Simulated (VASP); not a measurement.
# EuS (Fm-3m) in VASP: single point with PBE+U

Aim: the single point of EuS with PBE+U.

Everything below comes from runs of VASP 6.6.1. Logs are shortened: lines on timing, memory, paths and dates and some standing lists are left out, and cuts for length are marked.

### 1 The cell of the first run

Symmetry: Fm-3m, No. 225, cubic system. The conventional cell has a = 5.957 Å, b = 5.957 Å, c = 5.957 Å, α = 90.00°, β = 90.00°, γ = 90.00°. Eu (site symmetry m-3m) has 6 S at 2.98 Å within 3.9 Å. Within 3.9 Å of S (site symmetry m-3m) lie 6 Eu at 2.98 Å.

### 2 Single point, PBE+U, collinear spin, ferromagnetic start

INCAR

```
PREC     = Accurate       # precision mode
ENCUT    = 600            # plane-wave cutoff, eV
EDIFF    = 1E-6           # SCF threshold, eV
ISMEAR   = -1             # smearing method
SIGMA    = 0.03           # smearing width, eV
LREAL    = False          # projectors in reciprocal space
LASPH    = True           # aspherical terms in the spheres
NELM     = 200            # most SCF steps
ALGO     = Normal         # electronic algorithm
ISIF     = 2              # what is computed and relaxed
LWAVE    = False          # write WAVECAR
LCHARG   = False          # write CHGCAR
ISPIN    = 2              # spin polarisation
MAGMOM   = 0.21 0.21 0 0  # initial moments
LORBIT   = 11             # projections on sites
LMAXMIX  = 6              # l up to which the mixer works
LDAU     = True           # DFT+U
LDAUTYPE = 2            
LDAUL    = 3 -1           # shell
LDAUU    = 5.2 0          # U, eV
LDAUJ    = 0 0          
LDAUPRINT= 1            
GGA      = PE             # functional
NBANDS   = 35             # bands
ISYM     = 0            
GGA_COMPAT= False
```

KPOINTS

```
Automatic mesh
0
Gamma
  5 5 3
```

POSCAR

```
EuS
1.0
    0.0000000000      2.9785000000      2.9785000000
    2.9785000000      0.0000000000      2.9785000000
    5.9570000000      5.9570000000      0.0000000000
Eu S
2 2
Direct
    0.0000000000      0.0000000000      0.0000000000
    0.0000000000      0.0000000000      0.5000000000
    0.5000000000      0.5000000000      0.2500000000
    0.5000000000      0.5000000000      0.7500000000
```

Potentials or basis: VASP PAW PBE potentials, release 64 (Eu, S).

On the command line:

```sh
$ cat potpaw_PBE.64/Eu/POTCAR potpaw_PBE.64/S/POTCAR > POTCAR
$ mpirun -np 1 vasp_std > vasp.out
```

OUTCAR:

```text
PREC = Accurate
   ENCUT = 600
   EDIFF = 1E-6
   ISMEAR = -1
   LREAL = False
   LASPH = True
   NELM = 200
   ISIF = 2
   ISPIN = 2
   LORBIT = 11
   GGA = PE
   ISYM = 0

 ion  position               nearest neighbor table
   1  0.000  0.000  0.000-   4 2.98   3 2.98   4 2.98   3 2.98   4 2.98   3 2.98
   2  0.000  0.000  0.500-   3 2.98   3 2.98   4 2.98   3 2.98   4 2.98   4 2.98
   3  0.500  0.500  0.250-   1 2.98   1 2.98   2 2.98   1 2.98   2 2.98   2 2.98
   4  0.500  0.500  0.750-   2 2.98   1 2.98   2 2.98   1 2.98   2 2.98   1 2.98

IMPORTANT INFORMATION: All symmetrisations will be switched off!
NOSYMM: (Re-)initialisation of all symmetry stuff for point group C_1.

----------------------------------------------------------------------------------------

                                     Primitive cell

  volume of cell :     105.6946

  direct lattice vectors                    reciprocal lattice vectors
     0.000000000  2.978500000  2.978500000    -0.167869733  0.167869733  0.167869733
     2.978500000  0.000000000  2.978500000     0.167869733 -0.167869733  0.167869733
     5.957000000  5.957000000  0.000000000     0.083934867  0.083934867 -0.083934867

  length of vectors
     4.212235096  4.212235096  8.424470191     0.290758907  0.290758907  0.145379453

  position of ions in fractional coordinates (direct lattice)
     0.000000000  0.000000000  0.000000000
     0.000000000  0.000000000  0.500000000
     0.500000000  0.500000000  0.250000000
     0.500000000  0.500000000  0.750000000

  ion indices of the primitive-cell ions
   primitive index   ion index
                 1           1
                 2           2
                 3           3
                 4           4

----------------------------------------------------------------------------------------

 KPOINTS: Automatic mesh

Automatic generation of k-mesh.
 Grid dimensions read from file:
 generate k-points for:    5    5    3

 Generating k-lattice:

  Cartesian coordinates                     Fractional coordinates (reciprocal lattice)
    -0.033573947  0.033573947  0.033573947     0.200000000  0.000000000  0.000000000
     0.033573947 -0.033573947  0.033573947     0.000000000  0.200000000  0.000000000
     0.027978289  0.027978289 -0.027978289     0.000000000  0.000000000  0.333333333

  Length of vectors
     0.058151781  0.058151781  0.048459818

  Shift w.r.t. Gamma in fractional coordinates (k-lattice)
     0.000000000  0.000000000  0.000000000

 -----------------------------------------------------------------------------
|                                                                             |
|           W    W    AA    RRRRR   N    N  II  N    N   GGGG   !!!           |
|           W    W   A  A   R    R  NN   N  II  NN   N  G    G  !!!           |
|           W    W  A    A  R    R  N N  N  II  N N  N  G       !!!           |
|           W WW W  AAAAAA  RRRRR   N  N N  II  N  N N  G  GGG   !            |
|           WW  WW  A    A  R   R   N   NN  II  N   NN  G    G                |
|           W    W  A    A  R    R  N    N  II  N    N   GGGG   !!!           |
|                                                                             |
|     Your reciprocal lattice and k-lattice belong to different lattice       |
[... 157 lines left out ...]
 -0.0000  0.0000 -0.0000 -0.0004  0.9734  0.0003  0.0013
 -0.0001 -0.0000 -0.0003  0.0000  0.0003  0.9744 -0.0001
  0.0002 -0.0000  0.0000  0.0001  0.0013 -0.0001  0.9731

spin component  2

  0.0019  0.0000  0.0009 -0.0000 -0.0000 -0.0000  0.0000
  0.0000 -0.0001  0.0000 -0.0000 -0.0000 -0.0000  0.0000
  0.0009  0.0000  0.0014 -0.0000  0.0000 -0.0000  0.0000
 -0.0000 -0.0000 -0.0000  0.0026 -0.0000 -0.0000  0.0000
 -0.0000 -0.0000  0.0000 -0.0000  0.0014  0.0000 -0.0009
 -0.0000 -0.0000 -0.0000 -0.0000  0.0000  0.0007 -0.0000
  0.0000  0.0000  0.0000  0.0000 -0.0009 -0.0000  0.0019

 occupancies and eigenvectors

  o = -0.0001  v =  0.0000  0.0000  0.0000  0.0000  0.0000  0.0000  0.0000  0.0005  1.0000 -0.0010  0.0001  0.0001  0.0001 -0.0003      0.0000  0.0000  0.0000  0.0000  0.0000  0.0000  0.0000  0.0000  0.0000  0.0000  0.0000  0.0000  0.0000  0.0000
  o =  0.0007  v =  0.0000  0.0000  0.0000  0.0000  0.0000  0.0000  0.0000 -0.2077  0.0003  0.2694  0.0001 -0.5260  0.6650 -0.4067      0.0000  0.0000  0.0000  0.0000  0.0000  0.0000  0.0000  0.0000  0.0000  0.0000  0.0000  0.0000  0.0000  0.0000
  o =  0.0007  v =  0.0000  0.0000  0.0000  0.0000  0.0000  0.0000  0.0000  0.3014 -0.0006 -0.3885 -0.0000  0.3768  0.7285  0.2925      0.0000  0.0000  0.0000  0.0000  0.0000  0.0000  0.0000  0.0000  0.0000  0.0000  0.0000  0.0000  0.0000  0.0000
  o =  0.0007  v =  0.0000  0.0000  0.0000  0.0000  0.0000  0.0000  0.0000 -0.4907  0.0009  0.6339  0.0008  0.4543  0.1647  0.3521      0.0000  0.0000  0.0000  0.0000  0.0000  0.0000  0.0000  0.0000  0.0000  0.0000  0.0000  0.0000  0.0000  0.0000
  o =  0.0026  v =  0.0000  0.0000  0.0000  0.0000  0.0000  0.0000  0.0000  0.4187 -0.0000  0.3236  0.7279  0.2669 -0.0002 -0.3449      0.0000  0.0000  0.0000  0.0000  0.0000  0.0000  0.0000  0.0000  0.0000  0.0000  0.0000  0.0000  0.0000  0.0000
  o =  0.0026  v =  0.0000  0.0000  0.0000  0.0000  0.0000  0.0000  0.0000  0.5390  0.0004  0.4172 -0.0585 -0.4465 -0.0011  0.5767      0.0000  0.0000  0.0000  0.0000  0.0000  0.0000  0.0000  0.0000  0.0000  0.0000  0.0000  0.0000  0.0000  0.0000
  o =  0.0026  v =  0.0000  0.0000  0.0000  0.0000  0.0000  0.0000  0.0000  0.3993  0.0000  0.3097 -0.6832  0.3230  0.0001 -0.4165      0.0000  0.0000  0.0000  0.0000  0.0000  0.0000  0.0000  0.0000  0.0000  0.0000  0.0000  0.0000  0.0000  0.0000
  o =  0.9712  v = -0.3120  0.0526 -0.3370 -0.7560 -0.3400  0.0009  0.3150  0.0000  0.0000  0.0000  0.0000  0.0000  0.0000  0.0000      0.0000  0.0000  0.0000  0.0000  0.0000  0.0000  0.0000  0.0000  0.0000  0.0000  0.0000  0.0000  0.0000  0.0000
  o =  0.9720  v = -0.5033  0.0004 -0.4866 -0.0011  0.4832 -0.1625 -0.4999  0.0000  0.0000  0.0000  0.0000  0.0000  0.0000  0.0000      0.0000  0.0000  0.0000  0.0000  0.0000  0.0000  0.0000  0.0000  0.0000  0.0000  0.0000  0.0000  0.0000  0.0000
  o =  0.9722  v =  0.4582  0.0276  0.2898 -0.6392  0.2915 -0.0001 -0.4601  0.0000  0.0000  0.0000  0.0000  0.0000  0.0000  0.0000      0.0000  0.0000  0.0000  0.0000  0.0000  0.0000  0.0000  0.0000  0.0000  0.0000  0.0000  0.0000  0.0000  0.0000
  o =  0.9735  v =  0.0185  0.9977 -0.0084  0.0617 -0.0084  0.0002 -0.0180  0.0000  0.0000  0.0000  0.0000  0.0000  0.0000  0.0000      0.0000  0.0000  0.0000  0.0000  0.0000  0.0000  0.0000  0.0000  0.0000  0.0000  0.0000  0.0000  0.0000  0.0000
  o =  0.9743  v =  0.3553 -0.0001 -0.2338 -0.0000  0.2305 -0.8008  0.3530  0.0000  0.0000  0.0000  0.0000  0.0000  0.0000  0.0000      0.0000  0.0000  0.0000  0.0000  0.0000  0.0000  0.0000  0.0000  0.0000  0.0000  0.0000  0.0000  0.0000  0.0000
  o =  0.9746  v = -0.4354  0.0330  0.5475 -0.1268  0.5495 -0.0020  0.4376  0.0000  0.0000  0.0000  0.0000  0.0000  0.0000  0.0000      0.0000  0.0000  0.0000  0.0000  0.0000  0.0000  0.0000  0.0000  0.0000  0.0000  0.0000  0.0000  0.0000  0.0000
  o =  0.9749  v =  0.3509 -0.0003 -0.4595  0.0002  0.4591  0.5764  0.3504  0.0000  0.0000  0.0000  0.0000  0.0000  0.0000  0.0000      0.0000  0.0000  0.0000  0.0000  0.0000  0.0000  0.0000  0.0000  0.0000  0.0000  0.0000  0.0000  0.0000  0.0000

 number of electron      45.9999997 magnetization      14.0042371

 Free energy of the ion-electron system (eV)
  ---------------------------------------------------
  ext. energy  EPLUGINS =         0.00000000
  ---------------------------------------------------
  free energy    TOTEN  =       -38.42966188 eV

  energy without entropy =      -38.42962545  energy(sigma->0) =      -38.42964366

 E-fermi :   3.6153     XC(G=0):  -9.5614

 val. band max:        3.4340402767   @ k =   0.0000   0.0000   0.0000
 cond. band min:       3.7868907415   @ k =   0.4000   0.4000   0.0000
 fundamental gap:      0.3528504647
 Fermi energy:         3.6152990868

 spin component 1

 k-point     1 :       0.0000    0.0000    0.0000
  band No.  band energies     occupation
      1     -36.4654      1.00000
      2     -36.4514      1.00000
      3     -15.6994      1.00000
      4     -15.3595      1.00000
      5     -15.3593      1.00000
      6     -15.3338      1.00000
[... 1817 lines left out ...]
     34      12.5203      0.00000
     35      12.5754      0.00000

 [... further k-points ...]

------------------------ aborting loop because EDIFF is reached ----------------------------------------

  FORCE on cell =-STRESS in cart. coord.  units (eV):
  Direction    XX          YY          ZZ          XY          YZ          ZX
  --------------------------------------------------------------------------------------
  -------------------------------------------------------------------------------------
  Total        0.5609200      0.5605207      0.5500171     -0.0059981      0.0106370      0.0104490
  in kB        8.5027358      8.4966831      8.3374633     -0.0909231      0.1612410      0.1583914
  external PRESSURE =       8.4456274 kB  Pullay stress =       0.0000000 kB

 VOLUME and BASIS-vectors are now :
 -----------------------------------------------------------------------------
  energy-cutoff  :      600.00
  volume of cell :      105.69
      direct lattice vectors                 reciprocal lattice vectors
     0.000000000  2.978500000  2.978500000    -0.167869733  0.167869733  0.167869733
     2.978500000  0.000000000  2.978500000     0.167869733 -0.167869733  0.167869733
     5.957000000  5.957000000  0.000000000     0.083934867  0.083934867 -0.083934867

 POSITION                                       TOTAL-FORCE (eV/Angst)
 -----------------------------------------------------------------------------------
      0.00000      0.00000      0.00000         0.000006     -0.000003      0.000041
      2.97850      2.97850      0.00000        -0.000028      0.000012     -0.000028
      2.97850      2.97850      2.97850         0.000131      0.000100     -0.000130
      5.95700      5.95700      2.97850        -0.000109     -0.000110      0.000117
 -----------------------------------------------------------------------------------
    total drift:                               -0.000031      0.000015      0.000049

  FREE ENERGIE OF THE ION-ELECTRON SYSTEM (eV)
  ---------------------------------------------------
  free  energy   TOTEN  =       -38.4296618755 eV

  energy  without entropy=      -38.4296254502  energy(sigma->0) =      -38.42964366

 total charge

# of ion       s       p       d       f       tot
--------------------------------------------------
    1        2.029   5.786   0.248   6.815  14.879
    2        2.029   5.786   0.248   6.815  14.879
    3        1.316   2.449   0.000   0.000   3.765
    4        1.316   2.449   0.000   0.000   3.765
--------------------------------------------------
tot          6.691  16.471   0.496  13.631  37.288

 magnetization (x)

# of ion       s       p       d       f       tot
--------------------------------------------------
    1       -0.016  -0.117   0.048   6.796   6.711
    2       -0.016  -0.117   0.048   6.796   6.711
    3       -0.006  -0.057   0.000   0.000  -0.063
    4       -0.006  -0.057   0.000   0.000  -0.063
--------------------------------------------------
tot         -0.044  -0.348   0.096  13.592  13.297
```

Wall time 17 min (1 thread of Oxide Virtual Turin-like, shared host); peak memory 0.5 GiB.

What came out:

```
Free energy                                           : -38.4297 eV
Pressure                                              : 0.8 GPa
Band gap on the k mesh                                : 0.35 eV
Net moment                                            : 14.00 μB per cell
Site moments                                          : Eu +6.71; S -0.06 μB
Valence electrons inside the program's atomic spheres : Eu 14.88; S 3.77
```

Eigenvalues of the final occupation matrices:
```csv
site,spin,trace,eigenvalues
site 1 f,1,6.81,0.97 0.97 0.97 0.97 0.97 0.97 0.97
site 1 f,2,0.01,0.00 0.00 0.00 0.00 0.00 0.00 0.00
site 2 f,1,6.81,0.97 0.97 0.97 0.97 0.97 0.97 0.97
site 2 f,2,0.01,0.00 0.00 0.00 0.00 0.00 0.00 0.00
```

Caveat: spin-orbit coupling is left out, which moves the levels of the heavy elements; an odd mesh through Γ misses points on the zone boundary, where band edges can lie.
